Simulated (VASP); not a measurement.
# BaB in VASP: notebook, part 2 of 2

VASP 6.6.1.

### Step 4. Single point, PBEsol (27.98 Å³/atom)

This run uses another cell than the first one, of 27.98 Å³/atom.

INCAR reads:

```
SYSTEM = BaB
ALGO     = Normal         ! electronic algorithm
EDIFF    = 1E-6           ! SCF threshold, eV
ENCUT    = 500            ! plane-wave cutoff, eV
GGA      = PS             ! functional
GGA_COMPAT= .False.      
ISIF     = 2              ! what is computed and relaxed
ISMEAR   = 0              ! smearing method
LASPH    = .True.         ! aspherical terms in the spheres
LCHARG   = .False.        ! write CHGCAR
LREAL    = .False.        ! projectors in reciprocal space
LWAVE    = .False.        ! write WAVECAR
NBANDS   = 14             ! bands
NELM     = 120            ! most SCF steps
PREC     = Accurate       ! precision mode
SIGMA    = 0.05           ! smearing width, eV
```

KPOINTS reads:

```
k-points
0
Gamma
  10 10 10
  0 0 0
```

POSCAR reads:

```
BaB
1.0
    0.0000000000      3.0358573356      3.0358573356
    3.0358573356      0.0000000000      3.0358573356
    3.0358573356      3.0358573356      0.0000000000
Ba B
1 1
Direct
    0.5000000000      0.5000000000      0.5000000000
    0.0000000000      0.0000000000      0.0000000000
```

Potentials or basis: VASP PAW PBE potentials, release 64 (Ba_sv, B).

Run with:

```
$ cat potpaw_PBE.64/Ba_sv/POTCAR potpaw_PBE.64/B/POTCAR > POTCAR
$ mpirun -np 1 vasp_std > vasp.out
```

OUTCAR:

```text
SYSTEM = BaB
   EDIFF = 1E-6
   ENCUT = 500
   GGA = PS
   ISIF = 2
   ISMEAR = 0
   LASPH = .True.
   LREAL = .False.
   NELM = 120
   PREC = Accurate

 ion  position               nearest neighbor table
   1  0.500  0.500  0.500-   2 3.04   2 3.04   2 3.04   2 3.04   2 3.04   2 3.04
   2  0.000  0.000  0.000-   1 3.04   1 3.04   1 3.04   1 3.04   1 3.04   1 3.04

  LATTYP: Found a face centered cubic cell.
 ALAT       =     6.0717146712

  Lattice vectors:

 A1 = (   0.0000000000,   3.0358573356,   3.0358573356)
 A2 = (   3.0358573356,   0.0000000000,   3.0358573356)
 A3 = (   3.0358573356,   3.0358573356,   0.0000000000)

Analysis of symmetry for initial positions (statically):
=====================================================================
 Subroutine PRICEL returns:
 Original cell was already a primitive cell.

 Routine SETGRP: Setting up the symmetry group for a
 face centered cubic supercell.

 Subroutine GETGRP returns: Found 48 space group operations
 (whereof 48 operations were pure point group operations)
 out of a pool of 48 trial point group operations.

The static configuration has the point symmetry O_h .

Analysis of symmetry for dynamics (positions and initial velocities):
[... 165 lines left out ...]

 k-point     1 :       0.0000    0.0000    0.0000
  band No.  band energies     occupation
      1     -25.1100      2.00000
      2     -10.0458      2.00000
      3     -10.0458      2.00000
      4     -10.0458      2.00000
      5      -4.0677      2.00000
      6       3.6702      0.00000
      7       3.6702      0.00000
      8       3.6702      0.00000
      9       4.8222      0.00000
     10       4.8222      0.00000
     11       4.8222      0.00000
     12       6.3216      0.00000
     13       6.3216      0.00000
     14       7.1196      0.00000
[... 377 lines left out ...]
      1     -25.0244      2.00000
      2     -10.7006      2.00000
      3     -10.2995      2.00000
      4     -10.2699      2.00000
      5      -3.2112      2.00000
      6       1.6679      2.00000
      7       2.6042      0.00000
      8       3.0559      0.00000
      9       3.6642      0.00000
     10       7.7572      0.00000
     11       8.3396      0.00000
     12       8.3967      0.00000
     13       8.5949      0.00000
     14      11.2155      0.00000

 [... further k-points ...]
[... 5 lines left out ...]
  --------------------------------------------------------------------------------------
  -------------------------------------------------------------------------------------
  Total        0.0192263      0.0192263      0.0192263      0.0000000      0.0000000      0.0000000
  in kB        0.5504683      0.5504683      0.5504683      0.0000000      0.0000000      0.0000000
  external PRESSURE =       0.5504683 kB  Pullay stress =       0.0000000 kB

 VOLUME and BASIS-vectors are now :
 -----------------------------------------------------------------------------
  energy-cutoff  :      500.00
  volume of cell :       55.96
      direct lattice vectors                 reciprocal lattice vectors
     0.000000000  3.035857336  3.035857336    -0.164698121  0.164698121  0.164698121
     3.035857336  0.000000000  3.035857336     0.164698121 -0.164698121  0.164698121
     3.035857336  3.035857336  0.000000000     0.164698121  0.164698121 -0.164698121

 POSITION                                       TOTAL-FORCE (eV/Angst)
 -----------------------------------------------------------------------------------
      3.03586      3.03586      3.03586        -0.000000     -0.000000     -0.000000
      0.00000      0.00000      0.00000         0.000000      0.000000      0.000000
 -----------------------------------------------------------------------------------
    total drift:                                0.000000     -0.000000      0.000000

  FREE ENERGIE OF THE ION-ELECTRON SYSTEM (eV)
  ---------------------------------------------------
  free  energy   TOTEN  =        -6.4972946628 eV

  energy  without entropy=       -6.4926100814  energy(sigma->0) =       -6.49495237
```

OSZICAR:

```text
N       E                     dE             d eps       ncg     rms          rms(c)
DAV:   1     0.600707411794E+02    0.60071E+02   -0.53159E+03  1316   0.744E+02
DAV:   2    -0.341327491567E+01   -0.63484E+02   -0.60023E+02  1854   0.151E+02
DAV:   3    -0.655653979418E+01   -0.31433E+01   -0.31090E+01  1728   0.333E+01
DAV:   4    -0.666503776378E+01   -0.10850E+00   -0.10847E+00  1784   0.436E+00
DAV:   5    -0.666548886149E+01   -0.45110E-03   -0.45109E-03  1714   0.306E-01    0.442E+00
DAV:   6    -0.650610963741E+01    0.15938E+00   -0.17550E-01  1574   0.224E+00    0.273E+00
DAV:   7    -0.649687456807E+01    0.92351E-02   -0.62707E-02  1800   0.127E+00    0.908E-01
DAV:   8    -0.649712028901E+01   -0.24572E-03   -0.44248E-03  1538   0.446E-01    0.880E-02
DAV:   9    -0.649729552646E+01   -0.17524E-03   -0.47666E-04  1628   0.150E-01    0.655E-02
DAV:  10    -0.649729397265E+01    0.15538E-05   -0.61927E-05  1564   0.551E-02    0.492E-03
DAV:  11    -0.649729466284E+01   -0.69018E-06   -0.33337E-06  1588   0.122E-02
   1 F= -.64972947E+01 E0= -.64949524E+01  d E =-.468458E-02
```

stdout:

```text
POSCAR found type information on POSCAR BaB
 POSCAR found :  2 types and       2 ions
 scaLAPACK will be used
 -----------------------------------------------------------------------------
|                                                                             |
|                                                                             |
|     You enforced a specific xc type in the INCAR file but a different       |
|     I HOPE YOU KNOW WHAT YOU ARE DOING!                                     |
|                                                                             |
 -----------------------------------------------------------------------------

 LDA part: xc-table for (Slater+PW92), standard interpolation
 POSCAR, INCAR and KPOINTS ok, starting setup
 FFT: planning ... GRIDC
 FFT: planning ... GRID_SOFT
 FFT: planning ... GRID
 WAVECAR not read
 entering main loop
```

It took 17 s on 1 thread of Intel Xeon 8481C, shared host; peak memory 0.19 GiB.

What came out:

```
Free energy            : -6.4973 eV
Pressure               : 0.1 GPa
Band gap on the k mesh : zero (an odd number of electrons rules out a gap without spin polarisation)
```

Caveat: the PAW data sets were made with another functional, which shifts forces and pressure a little; spin-orbit coupling is left out, which moves the levels of the heavy elements; an odd number of electrons without spin polarisation forces a metal; a magnetic or distorted state may lie lower.

### Step 5. The runs side by side

```tsv
cell	gap on the mesh (eV)	pressure (GPa)
a = 4.223, b = 4.223, c = 4.265 Å, angles 59.7, 59.7, 60.7°, 2 atoms	none	1.3
a = 4.321 Å, angles 60.0°, 2 atoms	none	-0.5
a = 4.293 Å, angles 60.0°, 2 atoms	none	0.1
```

Alike in all rows: task single point; level PBEsol; potentials or basis VASP PAW PBE potentials, release 64 (Ba_sv, B); no spin polarisation; k mesh 10 × 10 × 10; cutoff (eV) 500; smearing gaussian 0.05 eV.

Caveats: the PAW data sets were made with another functional, which shifts forces and pressure a little; spin-orbit coupling is left out, which moves the levels of the heavy elements; an odd number of electrons without spin polarisation forces a metal; a magnetic or distorted state may lie lower.

Absolute energies hang on the potentials; compare differences alone.
